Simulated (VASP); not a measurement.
# P (Im-3m) in VASP: single point with PBEsol

Aim: the single point of P with PBEsol.

All numbers are computed with VASP 6.6.1; they aren't measurements. Logs are shortened: lines on timing, memory, paths and dates and some standing lists are left out, and cuts for length are marked.

### Step 1. The cell of the first run

It takes space group Im-3m (No. 229, cubic). Conventional cell: a = 2.423 Å, b = 2.423 Å, c = 2.423 Å, α = 90.00°, β = 90.00°, γ = 90.00°. P (site symmetry m-3m) has 14 P at 2.10 to 2.42 Å within 2.8 Å.

This isn't the form of P at room conditions, which is orthorhombic.

### Step 2. Single point, PBEsol (7.11 Å³/atom)

INCAR reads:

```
SYSTEM = P
PREC = Accurate
ENCUT = 500
EDIFF = 1E-6
ISMEAR = -1
SIGMA = 0.05
LREAL = .FALSE.
LASPH = .TRUE.
NELM = 120
ALGO = Normal
ISIF = 2
LWAVE = .FALSE.
LCHARG = .FALSE.
GGA = PS
NBANDS = 8
GGA_COMPAT = .FALSE.
```

KPOINTS reads:

```
regular mesh
0
G
  17 17 17
  0 0 0
```

POSCAR reads:

```
P
1.0
   -1.2115493235      1.2115493235      1.2115493235
    1.2115493235     -1.2115493235      1.2115493235
    1.2115493235      1.2115493235     -1.2115493235
P
1
Direct
    0.0000000000      0.0000000000      0.0000000000
```

Potentials or basis: VASP PAW PBE potentials, release 64 (P).

Started as:

```
$ cat potpaw_PBE.64/P/POTCAR > POTCAR
$ mpirun -np 1 vasp_std > vasp.out
```

OUTCAR:

```text
SYSTEM = P
   PREC = Accurate
   ENCUT = 500
   EDIFF = 1E-6
   ISMEAR = -1
   LREAL = .FALSE.
   LASPH = .TRUE.
   NELM = 120
   ISIF = 2
   GGA = PS

 ion  position               nearest neighbor table
   1  0.000  0.000  0.000-

  LATTYP: Found a body centered cubic cell.
 ALAT       =     2.4230986470

  Lattice vectors:

 A1 = (  -1.2115493235,   1.2115493235,   1.2115493235)
 A2 = (   1.2115493235,  -1.2115493235,   1.2115493235)
 A3 = (   1.2115493235,   1.2115493235,  -1.2115493235)

Analysis of symmetry for initial positions (statically):
=====================================================================
 Subroutine PRICEL returns:
 Original cell was already a primitive cell.

 Routine SETGRP: Setting up the symmetry group for a
 body centered cubic supercell.

 Subroutine GETGRP returns: Found 48 space group operations
 (whereof 48 operations were pure point group operations)
 out of a pool of 48 trial point group operations.

The static configuration has the point symmetry O_h .

Analysis of symmetry for dynamics (positions and initial velocities):
=====================================================================
 Subroutine PRICEL returns:
 Original cell was already a primitive cell.

 Routine SETGRP: Setting up the symmetry group for a
 body centered cubic supercell.

 Subroutine GETGRP returns: Found 48 space group operations
 (whereof 48 operations were pure point group operations)
 out of a pool of 48 trial point group operations.

The dynamic configuration has the point symmetry O_h .

 Subroutine INISYM returns: Found 48 space group operations
 (whereof 48 operations are pure point group operations),
 and found     1 'primitive' translations

----------------------------------------------------------------------------------------

                                     Primitive cell

  volume of cell :       7.1135

  direct lattice vectors                    reciprocal lattice vectors
    -1.211549324  1.211549324  1.211549324     0.000000000  0.412694713  0.412694713
     1.211549324 -1.211549324  1.211549324     0.412694713  0.000000000  0.412694713
     1.211549324  1.211549324 -1.211549324     0.412694713  0.412694713  0.000000000

  length of vectors
     2.098464984  2.098464984  2.098464984     0.583638460  0.583638460  0.583638460

  position of ions in fractional coordinates (direct lattice)
     0.000000000  0.000000000  0.000000000

  ion indices of the primitive-cell ions
   primitive index   ion index
                 1           1

----------------------------------------------------------------------------------------

 KPOINTS: regular mesh

Automatic generation of k-mesh.
 Grid dimensions read from file:
 generate k-points for:   17   17   17

 Generating k-lattice:

  Cartesian coordinates                     Fractional coordinates (reciprocal lattice)
     0.000000000  0.024276160  0.024276160     0.058823529  0.000000000  0.000000000
     0.024276160  0.000000000  0.024276160     0.000000000  0.058823529  0.000000000
     0.024276160  0.024276160  0.000000000     0.000000000  0.000000000  0.058823529

  Length of vectors
     0.034331674  0.034331674  0.034331674

  Shift w.r.t. Gamma in fractional coordinates (k-lattice)
     0.000000000  0.000000000  0.000000000

 Subroutine IBZKPT returns following result:
 ===========================================

 Found    165 irreducible k-points:

 Following reciprocal coordinates:
            Coordinates               Weight
  0.000000  0.000000  0.000000      1.000000
  0.058824  0.000000  0.000000     12.000000
  0.117647  0.000000  0.000000     12.000000
  0.176471  0.000000  0.000000     12.000000
  0.235294  0.000000  0.000000     12.000000
  0.294118  0.000000  0.000000     12.000000
[... 16 lines left out ...]
  0.411765  0.117647  0.000000     48.000000
  0.176471  0.176471  0.000000     24.000000
 [... further k-points ...]
   k-points           NKPTS =    165   k-points in BZ     NKDIM =    165   number of bands    NBANDS=      8
   number of dos      NEDOS =    301   number of ions     NIONS =      1
   total plane-waves  NPLWV =   4096
   dimension x,y,z NGX =    16 NGY =   16 NGZ =   16
   dimension x,y,z NGXF=    32 NGYF=   32 NGZF=   32
   ions per type =               1
   NGX,Y,Z   is equivalent  to a cutoff of  12.68, 12.68, 12.68 a.u.
   NGXF,Y,Z  is equivalent  to a cutoff of  25.35, 25.35, 25.35 a.u.
 SYSTEM =  P
   PREC   = accura    normal or accurate (medium, high low for compatibility)
   ISTART =      0    job   : 0-new  1-cont  2-samecut
   ICHARG =      2    charge: 1-file 2-atom 10-const
   ISPIN  =      1    spin polarized calculation?
   LNONCOLLINEAR =      F non collinear calculations
   LSORBIT =      F    spin-orbit coupling
   LASPH  =      T    aspherical Exc in radial PAW
   ENCUT  =  500.0 eV  36.75 Ry    6.06 a.u.   3.83  3.83  3.83*2*pi/ulx,y,z
   NELM   =    120;   NELMIN=  2; NELMDL= -5     # of ELM steps
   EDIFF  = 0.1E-05   stopping-criterion for ELM
   LREAL  =      F    real-space projection
   EDIFFG = 0.1E-04   stopping-criterion for IOM
   NSW    =      0    number of steps for IOM
   IBRION =     -1    ionic relax: 0-MD 1-quasi-New 2-CG
   NFREE  =      0    steps in history (QN), initial steepest desc. (CG)
   ISIF   =      2    stress and relaxation
   ISYM   =      2    0-nonsym 1-usesym 2-fastsym
   POTIM  = 0.5000    time-step for ionic-motion
   TEBEG  =    0.0;   TEEND  =   0.0 temperature during run
   PSTRESS=    0.0 pullay stress
   NELECT =       5.0000    total number of electrons
   NUPDOWN=      -1.0000    fix difference up-down
   EMIN   =  10.00;   EMAX   =-10.00  energy-range for DOS
   EFERMI =   0.00;   METHOD = LEGACY
   ISMEAR =    -1;   SIGMA  =   0.05  broadening in eV -4-tet -1-fermi 0-gaus
   EFERMI_NEDOS =   21; number of points for ismear=-14 and -15
   IALGO  =     38    algorithm
   IMIX   =      4    mixing-type and parameters
     AMIX     =   0.40;   BMIX     =  1.00
     AMIX_MAG =   1.60;   BMIX_MAG =  1.00
  volume/ion in A,a.u.               =       7.11        48.00
  Fermi-wavevector in a.u.,A,eV,Ry     =   1.455583  2.750654 28.826974  2.118723
  Thomas-Fermi vector in A             =   2.572601
   LORBIT       =      0    0 simple, 1 ext, 2 COOP (PROOUT), +10 PAW based schemes
   GGA     = PS    functional components
   LHFCALC =     F    Hartree Fock is set to
   AEXX    =    0.0000 exact exchange contribution
   IVDW    =     0    specifies the selected vdW correction
   LEPSILON=     F    determine dielectric tensor
   LRPA    =     F    only Hartree local field effects (RPA)
 non-spin polarized calculation
  energy-cutoff  :      500.00
  volume of cell :        7.11
 maximum number of plane-waves:       191
   NGX =  7   NGY =  7   NGZ =  7

 number of electron       5.0000001 magnetization

 Free energy of the ion-electron system (eV)
  ---------------------------------------------------
  ext. energy  EPLUGINS =         0.00000000
  ---------------------------------------------------
  free energy    TOTEN  =        -2.06552145 eV

  energy without entropy =       -2.06263992  energy(sigma->0) =       -2.06408068

 E-fermi :  23.0065     XC(G=0): -14.8343

 val. band max:       22.9392658987   @ k =   0.2353   0.1765   0.1176
 cond. band min:      23.0522726435   @ k =  -0.4118   0.4706   0.1176
 fundamental gap:      0.1130067448
 Fermi energy:        23.0065110222

 k-point     1 :       0.0000    0.0000    0.0000
  band No.  band energies     occupation
      1      -2.8259      2.00000
      2      37.4257      0.00000
      3      37.4257      0.00000
      4      37.4257      0.00000
      5      40.4961      0.00000
      6      40.4961      0.00000
      7      40.4961      0.00000
      8      43.5032      0.00000

 k-point     2 :       0.0588    0.0000    0.0000
  band No.  band energies     occupation
      1      -2.6581      2.00000
      2      35.5553      0.00000
      3      36.3445      0.00000
      4      36.8214      0.00000
      5      39.8881      0.00000
      6      41.3301      0.00000
      7      41.8685      0.00000
      8      42.1611      0.00000

 k-point     3 :       0.1176    0.0000    0.0000
  band No.  band energies     occupation
      1      -2.1554      2.00000
      2      31.9375      0.00000
      3      34.6979      0.00000
      4      35.4455      0.00000
      5      38.5517      0.00000
      6      40.5629      0.00000
      7      42.6166      0.00000
      8      43.8825      0.00000

 k-point     4 :       0.1765    0.0000    0.0000
  band No.  band energies     occupation
      1      -1.3205      2.00000
      2      27.9449      0.00000
      3      33.1981      0.00000
      4      33.8872      0.00000
      5      37.0962      0.00000
      6      39.3152      0.00000
      7      43.9621      0.00000
      8      44.4845      0.00000

 k-point     5 :       0.2353    0.0000    0.0000
  band No.  band energies     occupation
      1      -0.1581      2.00000
      2      23.9981      0.00000
      3      31.9347      0.00000
      4      32.4365      0.00000
      5      35.7762      0.00000
      6      38.2519      0.00000
      7      45.3494      0.00000
      8      45.4721      0.00000

 k-point     6 :       0.2941    0.0000    0.0000
  band No.  band energies     occupation
      1       1.3254      2.00000
      2      20.2363      2.00000
      3      30.9243      0.00000
      4      31.2130      0.00000
      5      34.6814      0.00000
      6      37.3508      0.00000
      7      46.4541      0.00000
      8      47.1884      0.00000

 k-point     7 :       0.3529    0.0000    0.0000
  band No.  band energies     occupation
      1       3.1208      2.00000
      2      16.7154      2.00000
      3      30.1690      0.00000
      4      30.2692      0.00000
      5      33.8462      0.00000
      6      36.6359      0.00000
      7      47.7573      0.00000
      8      49.1032      0.00000

 k-point     8 :       0.4118    0.0000    0.0000
  band No.  band energies     occupation
      1       5.2113      2.00000
      2      13.4696      2.00000
      3      29.6303      0.00000
      4      29.6671      0.00000
      5      33.2847      0.00000
      6      36.1384      0.00000
      7      49.1451      0.00000
      8      51.1187      0.00000

 k-point     9 :       0.4706    0.0000    0.0000
  band No.  band energies     occupation
      1       7.5097      2.00000
      2      10.5924      2.00000
      3      29.3083      0.00000
      4      29.4168      0.00000
      5      33.0028      0.00000
      6      35.8831      0.00000
      7      50.2476      0.00000
      8      52.8060      0.00000

 k-point    10 :       0.0588    0.0588    0.0000
  band No.  band energies     occupation
      1      -2.3228      2.00000
      2      33.8021      0.00000
      3      33.8792      0.00000
      4      35.8775      0.00000
      5      39.7093      0.00000
      6      40.8548      0.00000
      7      42.1200      0.00000
      8      43.1842      0.00000
[... 78 lines left out ...]
 k-point    18 :       0.1176    0.1176    0.0000
  band No.  band energies     occupation
      1      -0.8214      2.00000
      2      27.9492      0.00000
      3      28.7122      0.00000
      4      33.1141      0.00000
      5      39.2637      0.00000
      6      39.3871      0.00000
      7      44.0966      0.00000
      8      44.9365      0.00000

 k-point    19 :       0.1765    0.1176    0.0000
  band No.  band energies     occupation
      1       0.3378      2.00000
      2      24.3396      0.00000
      3      26.9861      0.00000
      4      31.8587      0.00000
      5      38.1763      0.00000
      6      39.9448      0.00000
      7      44.1615      0.00000
      8      47.0158      0.00000

 k-point    20 :       0.2353    0.1176    0.0000
  band No.  band energies     occupation
      1       1.8172      2.00000
      2      20.6385      2.00000
      3      25.7787      0.00000
      4      30.8016      0.00000
      5      37.1554      0.00000
      6      40.3562      0.00000
      7      44.2709      0.00000
      8      49.3676      0.00000

 k-point    21 :       0.2941    0.1176   -0.0000
  band No.  band energies     occupation
      1       3.6076      2.00000
      2      17.1476      2.00000
      3      24.8757      0.00000
      4      29.9900      0.00000
      5      36.3470      0.00000
      6      40.3950      0.00000
      7      45.0909      0.00000
      8      51.2156      0.00000

 k-point    22 :       0.3529    0.1176    0.0000
  band No.  band energies     occupation
      1       5.6917      2.00000
      2      13.9209      2.00000
      3      24.2721      0.00000
      4      29.4425      0.00000
      5      35.7925      0.00000
      6      40.2402      0.00000
      7      46.4600      0.00000
      8      51.8440      0.00000

 k-point    23 :       0.4118    0.1176    0.0000
  band No.  band energies     occupation
      1       7.9817      2.00000
      2      11.0577      2.00000
      3      23.9696      0.00000
      4      29.1672      0.00000
      5      35.5112      0.00000
      6      40.1161      0.00000
      7      47.9065      0.00000
      8      51.0189      0.00000

 k-point    24 :       0.1765    0.1765    0.0000
  band No.  band energies     occupation
      1       1.6535      2.00000
      2      22.4511      1.99997
      3      23.7659      0.00000
      4      30.7473      0.00000
      5      38.8425      0.00000
      6      39.5920      0.00000
      7      46.4295      0.00000
      8      46.9934      0.00000

 [... further k-points ...]
[... 5 lines left out ...]
  --------------------------------------------------------------------------------------
  -------------------------------------------------------------------------------------
  Total       12.0337626     12.0337626     12.0337626      0.0000000     -0.0000000     -0.0000000
  in kB     2710.3709394   2710.3709394   2710.3709394      0.0000000     -0.0000000     -0.0000000
  external PRESSURE =    2710.3709394 kB  Pullay stress =       0.0000000 kB

 VOLUME and BASIS-vectors are now :
 -----------------------------------------------------------------------------
  energy-cutoff  :      500.00
  volume of cell :        7.11
      direct lattice vectors                 reciprocal lattice vectors
    -1.211549324  1.211549324  1.211549324     0.000000000  0.412694713  0.412694713
     1.211549324 -1.211549324  1.211549324     0.412694713  0.000000000  0.412694713
     1.211549324  1.211549324 -1.211549324     0.412694713  0.412694713  0.000000000

 POSITION                                       TOTAL-FORCE (eV/Angst)
 -----------------------------------------------------------------------------------
      0.00000      0.00000      0.00000        -0.000000      0.000000      0.000000
 -----------------------------------------------------------------------------------
    total drift:                               -0.000000     -0.000000      0.000000

  FREE ENERGIE OF THE ION-ELECTRON SYSTEM (eV)
  ---------------------------------------------------
  free  energy   TOTEN  =        -2.0655214466 eV

  energy  without entropy=       -2.0626399221  energy(sigma->0) =       -2.06408068
```

It took 6.2 s on 1 thread of Intel Xeon 8481C, shared host; peak memory 0.11 GiB.

What came out:

```yaml
Free_energy: -2.0655 eV
Pressure: 271.0 GPa
Band_gap_on_the_k_mesh: zero (an odd number of electrons rules out a gap without spin polarisation)
```

Caveat: the cell stands under pressure; the PAW data sets were made with another functional, which shifts forces and pressure a little; an odd number of electrons without spin polarisation forces a metal; a magnetic or distorted state may lie lower.

The gap in the log of VASP goes by the Fermi energy; the results here count the filled bands.